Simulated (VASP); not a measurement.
# Cl (Pm-3m) in VASP: a series of runs

Cl is run at these levels: PBE; tasks: single point, relaxation of cell and atoms.

Everything below comes from runs of VASP 6.6.1. Logs are shortened: lines on timing, memory, paths and dates and some standing lists are left out, and cuts for length are marked.

## 1. The cell of the first run

The structure is cubic, space group Pm-3m (No. 221). The conventional cell has a = 2.884 Å, b = 2.884 Å, c = 2.884 Å, α = 90.00°, β = 90.00°, γ = 90.00°. Within 3.8 Å of Cl (site symmetry m-3m) lie 6 Cl at 2.88 Å.

## 2. Single point, PBE (23.99 Å³/atom)

Contents of INCAR:

```
SYSTEM = Cl
  PREC = Accurate
  ENCUT = 520
  EDIFF = 1E-6
  ISMEAR = -1
  SIGMA = 0.05
  LREAL = .FALSE.
  LASPH = .TRUE.
  NELM = 60
  ALGO = Normal
  ISIF = 2
  LWAVE = .FALSE.
  LCHARG = .FALSE.
  GGA = PE
  NBANDS = 10
```

Contents of KPOINTS:

```
regular mesh
0
G
  18 18 18
  0 0 0
```

Contents of POSCAR:

```
Cl
1.0
    2.8840990321      0.0000000000      0.0000000000
    0.0000000000      2.8840990321      0.0000000000
    0.0000000000      0.0000000000      2.8840990321
Cl
1
Direct
    0.0000000000      0.0000000000      0.0000000000
```

Potentials or basis: VASP PAW PBE potentials, release 64 (Cl).

Launch:

```
$ cat potpaw_PBE.64/Cl/POTCAR > POTCAR
$ mpirun -np 1 vasp_std > vasp.out
```

OUTCAR:

```text
SYSTEM = Cl
   PREC = Accurate
   ENCUT = 520
   EDIFF = 1E-6
   ISMEAR = -1
   LREAL = .FALSE.
   LASPH = .TRUE.
   NELM = 60
   ISIF = 2
   GGA = PE

 ion  position               nearest neighbor table
   1  0.000  0.000  0.000-

  LATTYP: Found a simple cubic cell.
 ALAT       =     2.8840990321

  Lattice vectors:

 A1 = (   2.8840990321,   0.0000000000,   0.0000000000)
 A2 = (   0.0000000000,   2.8840990321,   0.0000000000)
 A3 = (   0.0000000000,   0.0000000000,   2.8840990321)

Analysis of symmetry for initial positions (statically):
=====================================================================
 Subroutine PRICEL returns:
 Original cell was already a primitive cell.

 Routine SETGRP: Setting up the symmetry group for a
 simple cubic supercell.

 Subroutine GETGRP returns: Found 48 space group operations
 (whereof 48 operations were pure point group operations)
 out of a pool of 48 trial point group operations.

The static configuration has the point symmetry O_h .

Analysis of symmetry for dynamics (positions and initial velocities):
=====================================================================
 Subroutine PRICEL returns:
 Original cell was already a primitive cell.

 Routine SETGRP: Setting up the symmetry group for a
 simple cubic supercell.

 Subroutine GETGRP returns: Found 48 space group operations
 (whereof 48 operations were pure point group operations)
 out of a pool of 48 trial point group operations.

The dynamic configuration has the point symmetry O_h .

 Subroutine INISYM returns: Found 48 space group operations
 (whereof 48 operations are pure point group operations),
 and found     1 'primitive' translations

----------------------------------------------------------------------------------------

                                     Primitive cell

  volume of cell :      23.9900

  direct lattice vectors                    reciprocal lattice vectors
     2.884099032  0.000000000  0.000000000     0.346728732  0.000000000  0.000000000
     0.000000000  2.884099032  0.000000000     0.000000000  0.346728732  0.000000000
     0.000000000  0.000000000  2.884099032     0.000000000  0.000000000  0.346728732

  length of vectors
     2.884099032  2.884099032  2.884099032     0.346728732  0.346728732  0.346728732

  position of ions in fractional coordinates (direct lattice)
     0.000000000  0.000000000  0.000000000

  ion indices of the primitive-cell ions
   primitive index   ion index
                 1           1

----------------------------------------------------------------------------------------

 KPOINTS: regular mesh

Automatic generation of k-mesh.
 Grid dimensions read from file:
 generate k-points for:   18   18   18

 Generating k-lattice:

  Cartesian coordinates                     Fractional coordinates (reciprocal lattice)
     0.019262707  0.000000000  0.000000000     0.055555556  0.000000000  0.000000000
     0.000000000  0.019262707  0.000000000     0.000000000  0.055555556  0.000000000
     0.000000000  0.000000000  0.019262707     0.000000000  0.000000000  0.055555556

  Length of vectors
     0.019262707  0.019262707  0.019262707

  Shift w.r.t. Gamma in fractional coordinates (k-lattice)
     0.000000000  0.000000000  0.000000000

 Subroutine IBZKPT returns following result:
 ===========================================

 Found    220 irreducible k-points:

 Following reciprocal coordinates:
            Coordinates               Weight
  0.000000  0.000000  0.000000      1.000000
  0.055556  0.000000  0.000000      6.000000
  0.111111  0.000000  0.000000      6.000000
  0.166667  0.000000  0.000000      6.000000
  0.222222  0.000000  0.000000      6.000000
  0.277778  0.000000  0.000000      6.000000
[... 16 lines left out ...]
  0.277778  0.111111  0.000000     24.000000
  0.333333  0.111111  0.000000     24.000000
 [... further k-points ...]
   k-points           NKPTS =    220   k-points in BZ     NKDIM =    220   number of bands    NBANDS=     10
   number of dos      NEDOS =    301   number of ions     NIONS =      1
   total plane-waves  NPLWV =  13824
   dimension x,y,z NGX =    24 NGY =   24 NGZ =   24
   dimension x,y,z NGXF=    48 NGYF=   48 NGZF=   48
   ions per type =               1
   NGX,Y,Z   is equivalent  to a cutoff of  13.83, 13.83, 13.83 a.u.
   NGXF,Y,Z  is equivalent  to a cutoff of  27.67, 27.67, 27.67 a.u.
 SYSTEM =  Cl
   PREC   = accura    normal or accurate (medium, high low for compatibility)
   ISTART =      0    job   : 0-new  1-cont  2-samecut
   ICHARG =      2    charge: 1-file 2-atom 10-const
   ISPIN  =      1    spin polarized calculation?
   LNONCOLLINEAR =      F non collinear calculations
   LSORBIT =      F    spin-orbit coupling
   LASPH  =      T    aspherical Exc in radial PAW
   ENCUT  =  520.0 eV  38.22 Ry    6.18 a.u.   5.36  5.36  5.36*2*pi/ulx,y,z
   NELM   =     60;   NELMIN=  2; NELMDL= -5     # of ELM steps
[... 26 lines left out ...]
   LHFCALC =     F    Hartree Fock is set to
   AEXX    =    0.0000 exact exchange contribution
   IVDW    =     0    specifies the selected vdW correction
   LEPSILON=     F    determine dielectric tensor
   LRPA    =     F    only Hartree local field effects (RPA)
 non-spin polarized calculation
  energy-cutoff  :      520.00
  volume of cell :       23.99
 maximum number of plane-waves:       672
 NGX is ok and might be reduce to    24
   NGX = 11   NGY = 11   NGZ = 11

 number of electron       7.0000001 magnetization

 Free energy of the ion-electron system (eV)
  ---------------------------------------------------
  ext. energy  EPLUGINS =         0.00000000
  ---------------------------------------------------
  free energy    TOTEN  =        -1.17670514 eV

  energy without entropy =       -1.16535491  energy(sigma->0) =       -1.17103002

 E-fermi :   1.0944     XC(G=0):  -8.7814

 val. band max:        1.0721018483   @ k =   0.3333   0.2778   0.1111
 cond. band min:       1.0965615704   @ k =   0.1111   0.1111   0.0000
 fundamental gap:      0.0244597221
 Fermi energy:         1.0944439658

 k-point     1 :       0.0000    0.0000    0.0000
  band No.  band energies     occupation
      1     -14.4748      2.00000
      2       0.9744      1.83380
      3       0.9744      1.83380
      4       0.9744      1.83380
      5       9.2404      0.00000
      6      11.4604      0.00000
      7      11.4604      0.00000
      8      21.6457      0.00000
      9      21.6457      0.00000
     10      21.6457      0.00000

 k-point     2 :       0.0556    0.0000    0.0000
  band No.  band energies     occupation
      1     -14.4486      2.00000
      2       0.7688      1.99704
      3       0.9901      1.77931
      4       0.9901      1.77931
      5       9.3656      0.00000
      6      11.4955      0.00000
      7      11.6544      0.00000
      8      21.2796      0.00000
      9      21.2796      0.00000
     10      21.6643      0.00000

 k-point     3 :       0.1111    0.0000    0.0000
  band No.  band energies     occupation
      1     -14.3718      2.00000
      2       0.2241      2.00000
      3       1.0358      1.52758
      4       1.0358      1.52758
      5       9.6669      0.00000
      6      11.5991      0.00000
      7      12.2262      0.00000
      8      20.4627      0.00000
      9      20.4627      0.00000
     10      21.7187      0.00000

 k-point     4 :       0.1667    0.0000    0.0000
  band No.  band energies     occupation
      1     -14.2500      2.00000
      2      -0.5133      2.00000
      3       1.1072      0.87344
      4       1.1072      0.87344
      5      10.0387      0.00000
      6      11.7654      0.00000
      7      13.0888      0.00000
      8      19.5274      0.00000
      9      19.5274      0.00000
     10      21.8038      0.00000
[... 222 lines left out ...]
 k-point    22 :       0.2222    0.1111    0.0000
  band No.  band energies     occupation
      1     -13.9919      2.00000
      2      -1.2251      2.00000
      3       0.4940      1.99999
      4       1.2560      0.07600
      5      10.8296      0.00000
      6      12.5456      0.00000
      7      14.1620      0.00000
      8      17.6376      0.00000
      9      18.7034      0.00000
     10      20.9419      0.00000

 k-point    23 :       0.2778    0.1111    0.0000
  band No.  band energies     occupation
      1     -13.8152      2.00000
      2      -1.9853      2.00000
      3       0.6118      1.99987
      4       1.3535      0.01119
      5      11.2294      0.00000
      6      12.7730      0.00000
      7      14.6397      0.00000
      8      17.2872      0.00000
      9      17.9233      0.00000
     10      21.0775      0.00000

 k-point    24 :       0.3333    0.1111    0.0000
  band No.  band energies     occupation
      1     -13.6377      2.00000
      2      -2.6497      2.00000
      3       0.7274      1.99870
      4       1.4480      0.00170
      5      11.6560      0.00000
      6      12.9915      0.00000
      7      14.5346      0.00000
      8      17.2725      0.00000
      9      17.2779      0.00000
     10      21.2185      0.00000

 [... further k-points ...]

------------------------ aborting loop because EDIFF is reached ----------------------------------------

  FORCE on cell =-STRESS in cart. coord.  units (eV):
  Direction    XX          YY          ZZ          XY          YZ          ZX
  --------------------------------------------------------------------------------------
  -------------------------------------------------------------------------------------
  Total       -0.1286830     -0.1286830     -0.1286830     -0.0000000     -0.0000000     -0.0000000
  in kB       -8.5941196     -8.5941196     -8.5941196     -0.0000000     -0.0000000     -0.0000000
  external PRESSURE =      -8.5941196 kB  Pullay stress =       0.0000000 kB

 VOLUME and BASIS-vectors are now :
 -----------------------------------------------------------------------------
  energy-cutoff  :      520.00
  volume of cell :       23.99
      direct lattice vectors                 reciprocal lattice vectors
     2.884099032  0.000000000  0.000000000     0.346728732  0.000000000  0.000000000
     0.000000000  2.884099032  0.000000000     0.000000000  0.346728732  0.000000000
     0.000000000  0.000000000  2.884099032     0.000000000  0.000000000  0.346728732

 POSITION                                       TOTAL-FORCE (eV/Angst)
 -----------------------------------------------------------------------------------
      0.00000      0.00000      0.00000         0.000000      0.000000      0.000000
 -----------------------------------------------------------------------------------
    total drift:                                0.000000      0.000000      0.000000

  FREE ENERGIE OF THE ION-ELECTRON SYSTEM (eV)
  ---------------------------------------------------
  free  energy   TOTEN  =        -1.1767051401 eV

  energy  without entropy=       -1.1653549092  energy(sigma->0) =       -1.17103002
```

Run time: 44 s. Hardware: 1 thread of Intel Xeon (Emerald Rapids), shared host; peak memory 0.16 GiB.

What came out:

```
Free energy            : -1.1767 eV
Pressure               : -0.9 GPa
Band gap on the k mesh : zero (an odd number of electrons rules out a gap without spin polarisation)
```

Levels at points of the mesh, in eV from the Fermi level:
```csv
k point,band 1,band 2,band 3,band 4,band 5,band 6,band 7,band 8
"(0.00, 0.00, 0.00)",-15.57,-0.12,-0.12,-0.12,8.15,10.37,10.37,20.55
"(0.50, 0.00, 0.00)",-14.53,-4.81,0.45,0.45,11.62,11.87,13.18,15.16
"(0.50, 0.50, 0.00)",-13.57,-3.73,-3.73,0.95,6.75,13.54,16.52,16.52
"(0.50, 0.50, 0.50)",-12.66,-2.84,-2.84,-2.84,9.14,9.14,9.14,14.36
```

Caveat: an odd number of electrons without spin polarisation forces a metal; a magnetic or distorted state may lie lower.

## 3. Single point, PBE (24.58 Å³/atom)

This run uses another cell than the first one, of 24.58 Å³/atom.

Contents of INCAR:

```
SYSTEM = Cl
PREC = Accurate
ENCUT = 520
EDIFF = 1E-6
ISMEAR = -1
SIGMA = 0.05
LREAL = .FALSE.
LASPH = .TRUE.
NELM = 80
ALGO = Normal
ISIF = 2
LWAVE = .FALSE.
LCHARG = .FALSE.
GGA = PE
NBANDS = 10
```

Contents of KPOINTS:

```
Automatic mesh
0
G
  18 18 18
  0 0 0
```

Contents of POSCAR:

```
Cl
1.0
    2.9073588998      0.0000000000      0.0000000000
    0.0000000000      2.9073588998      0.0000000000
    0.0000000000      0.0000000000      2.9073588998
Cl
1
Direct
    0.0000000000      0.0000000000      0.0000000000
```

Potentials or basis: VASP PAW PBE potentials, release 64 (Cl).

Launch:

```
$ cat potpaw_PBE.64/Cl/POTCAR > POTCAR
$ mpirun -np 1 vasp_std > vasp.out
```

Run time: 29 s. Hardware: 1 thread of Intel Xeon 8481C, shared host; peak memory 0.16 GiB.

It converged, with:

```yaml
Free_energy: -1.1725 eV
Pressure: -1.5 GPa
Band_gap_on_the_k_mesh: zero (an odd number of electrons rules out a gap without spin polarisation)
```

Levels at points of the mesh, in eV from the Fermi level:
```csv
k point,band 2,band 3,band 4,band 5,band 6,band 7
"(0.00, 0.00, 0.00)",-0.11,-0.11,-0.11,8.08,10.44,10.44
"(0.50, 0.00, 0.00)",-4.63,0.43,0.43,11.54,11.92,13.08
"(0.50, 0.50, 0.00)",-3.59,-3.59,0.91,6.89,13.49,16.48
"(0.50, 0.50, 0.50)",-2.74,-2.74,-2.74,9.24,9.24,9.24
```

Caveat: an odd number of electrons without spin polarisation forces a metal; a magnetic or distorted state may lie lower.

## 4. Relaxation of cell and atoms, PBE

This run uses another cell than the first one, of 11.12 Å³/atom.

Contents of INCAR:

```
SYSTEM = Cl
  PREC = Accurate
  ENCUT = 600
  EDIFF = 1E-6
  ISMEAR = -1
  SIGMA = 0.05
  LREAL = .FALSE.
  LASPH = .TRUE.
  NELM = 60
  ALGO = Normal
  ISIF = 3
  LWAVE = .FALSE.
  LCHARG = .FALSE.
  GGA = PE
  IBRION = 2
  NSW = 100
  EDIFFG = -0.005
```

Contents of KPOINTS:

```
regular mesh
0
G
  18 18 18
  0 0 0
```

Contents of POSCAR:

```
Cl
1.0
    2.2322827293      0.0000000000      0.0000000000
    0.0000000000      2.2322827293      0.0000000000
    0.0000000000      0.0000000000      2.2322827293
Cl
1
Direct
    0.0000000000      0.0000000000      0.0000000000
```

Launch:

```
$ cat potpaw_PBE.64/Cl/POTCAR > POTCAR
$ mpirun -np 1 vasp_std > vasp.out
```

Wall time 2 min (1 thread of Intel Xeon 8481C, shared host); peak memory 0.13 GiB.

Results (log left out):

| Item | Value |
| --- | --- |
| Free energy | -1.1706 eV |
| Relaxed volume | 23.39 Å³/atom |
| Relaxed cell | a = 2.860 Å, b = 2.860 Å, c = 2.860 Å, α = 90.00°, β = 90.00°, γ = 90.00° |
| Space group after relaxing (to 0.1 Å) | Pm-3m (No. 221) |
| Energy gained by relaxing | 2904.8 meV/atom |
| Ionic steps | 24 |
| Pressure after relaxing | 0.0 GPa |
| Band gap on the k mesh | zero (an odd number of electrons rules out a gap without spin polarisation) |

Step by step:
```csv
step,energy change (eV),largest force (eV/Å),pressure (GPa),volume (Å³)
1,0.0000,0.0000,145.90,11.12
2,-2.5802,0.0000,-5.26,36.70
3,-2.9000,0.0000,1.63,22.41
4,-2.9007,0.0000,-1.25,24.37
5,-2.9047,0.0000,-0.11,23.47
6,-2.9045,0.0000,0.35,23.16
7,-2.9045,0.0000,0.35,23.16
8,-2.9045,0.0000,0.36,23.16
9,-2.9045,0.0000,0.34,23.16
10,-2.9045,0.0000,0.34,23.16
11,-2.9045,0.0000,0.34,23.16
12,-2.9045,0.0000,0.34,23.16
13,-2.9045,0.0000,0.34,23.16
14,-2.9045,0.0000,0.34,23.16
15,-2.9045,0.0000,0.34,23.16
16,-2.9045,0.0000,0.35,23.16
17,-2.9045,0.0000,0.36,23.17
18,-2.9046,0.0000,0.37,23.17
19,-2.9046,0.0000,0.31,23.18
20,-2.9046,0.0000,0.29,23.20
21,-2.9047,0.0000,0.23,23.23
22,-2.9047,0.0000,0.12,23.31
23,-2.9047,0.0000,-0.10,23.45
24,-2.9048,0.0000,0.00,23.39
```

Final structure:
```cif
data_structure
_symmetry_space_group_name_H-M 'P 1'
_symmetry_Int_Tables_number 1
_cell_length_a 2.8598
_cell_length_b 2.8598
_cell_length_c 2.8598
_cell_angle_alpha 90.000
_cell_angle_beta 90.000
_cell_angle_gamma 90.000
_cell_volume 23.39
loop_
_atom_site_label
_atom_site_type_symbol
_atom_site_fract_x
_atom_site_fract_y
_atom_site_fract_z
_atom_site_occupancy
Cl1 Cl 0.00000 0.00000 0.00000 1
```

Levels at points of the mesh, in eV from the Fermi level:
| k point | band 1 | band 2 | band 3 | band 4 | band 5 | band 6 | band 7 |
| --- | --- | --- | --- | --- | --- | --- | --- |
| (0.00, 0.00, 0.00) | -15.74 | -0.13 | -0.13 | -0.13 | 8.21 | 10.28 | 10.28 |
| (0.50, 0.00, 0.00) | -14.65 | -5.01 | 0.47 | 0.47 | 11.71 | 11.81 | 13.28 |
| (0.50, 0.50, 0.00) | -13.63 | -3.88 | -3.88 | 1.00 | 6.61 | 13.58 | 16.56 |
| (0.50, 0.50, 0.50) | -12.66 | -2.95 | -2.95 | -2.95 | 9.04 | 9.04 | 9.04 |

Caveat: the volume moved by over 15 % at a fixed basis, so the end points are rough; an odd number of electrons without spin polarisation forces a metal; a magnetic or distorted state may lie lower.

## 5. Single point, PBE (22.82 Å³/atom)

This run uses another cell than the first one, of 22.82 Å³/atom.

Contents of INCAR:

```
SYSTEM = Cl
PREC     = Accurate       ! precision mode
ENCUT    = 520            ! plane-wave cutoff, eV
EDIFF    = 1E-6           ! SCF threshold, eV
ISMEAR   = -1             ! smearing method
SIGMA    = 0.05           ! smearing width, eV
LREAL    = .False.        ! projectors in reciprocal space
LASPH    = .True.         ! aspherical terms in the spheres
NELM     = 100            ! most SCF steps
ALGO     = Normal         ! electronic algorithm
ISIF     = 2              ! what is computed and relaxed
LWAVE    = .False.        ! write WAVECAR
LCHARG   = .True.         ! write CHGCAR
GGA      = PE             ! functional
LELF     = .True.         ! ELF
LVHAR    = .True.       
NBANDS   = 10             ! bands
```

Contents of KPOINTS:

```
Automatic mesh
0
Gamma
  18 18 18
  0 0 0
```

Contents of POSCAR:

```
Cl
1.0
    2.8364192157      0.0000000000      0.0000000000
    0.0000000000      2.8364192157      0.0000000000
    0.0000000000      0.0000000000      2.8364192157
Cl
1
Direct
    0.0000000000      0.0000000000      0.0000000000
```

Launch:

```
$ cat potpaw_PBE.64/Cl/POTCAR > POTCAR
$ mpirun -np 1 vasp_std > vasp.out
```

It took 18 s on 1 thread of Intel Xeon Platinum 8259CL at 2.50GHz (Skylake/Cascade Lake), shared host; peak memory 0.16 GiB.

The run converged. Its results:

| Item | Value |
| --- | --- |
| Free energy | -1.1766 eV |
| Pressure | 0.8 GPa |
| Band gap on the k mesh | zero (an odd number of electrons rules out a gap without spin polarisation) |

Levels at points of the mesh, in eV from the Fermi level:
| k point | band 2 | band 3 | band 4 | band 5 | band 6 | band 7 |
| --- | --- | --- | --- | --- | --- | --- |
| (0.00, 0.00, 0.00) | -0.13 | -0.13 | -0.13 | 8.29 | 10.20 | 10.20 |
| (0.50, 0.00, 0.00) | -5.20 | 0.49 | 0.49 | 11.75 | 11.80 | 13.38 |
| (0.50, 0.50, 0.00) | -4.03 | -4.03 | 1.04 | 6.46 | 13.63 | 16.60 |
| (0.50, 0.50, 0.50) | -3.06 | -3.06 | -3.06 | 8.93 | 8.93 | 8.93 |

Caveat: an odd number of electrons without spin polarisation forces a metal; a magnetic or distorted state may lie lower.

## 6. Overview

| task | cell | cutoff (eV) | gap on the mesh (eV) | pressure (GPa) |
| --- | --- | --- | --- | --- |
| single point | a = 2.884 Å, 1 atom | 520 | none | -0.9 |
| single point | a = 2.907 Å, 1 atom | 520 | none | -1.5 |
| relaxation of cell and atoms | relaxed from a = 2.232 Å, 1 atom | 600 | none | 0.0 |
| single point | a = 2.836 Å, 1 atom | 520 | none | 0.8 |

Alike in all rows: level PBE; potentials or basis VASP PAW PBE potentials, release 64 (Cl); no spin polarisation; k mesh 18 × 18 × 18; smearing fermi-dirac 0.05 eV.

Caveats: an odd number of electrons without spin polarisation forces a metal; a magnetic or distorted state may lie lower; the volume moved by over 15 % at a fixed basis, so the end points are rough (at least some runs).

Absolute energies hang on the potentials; compare differences alone.

The gap in the log of VASP goes by the Fermi energy; the results here count the filled bands.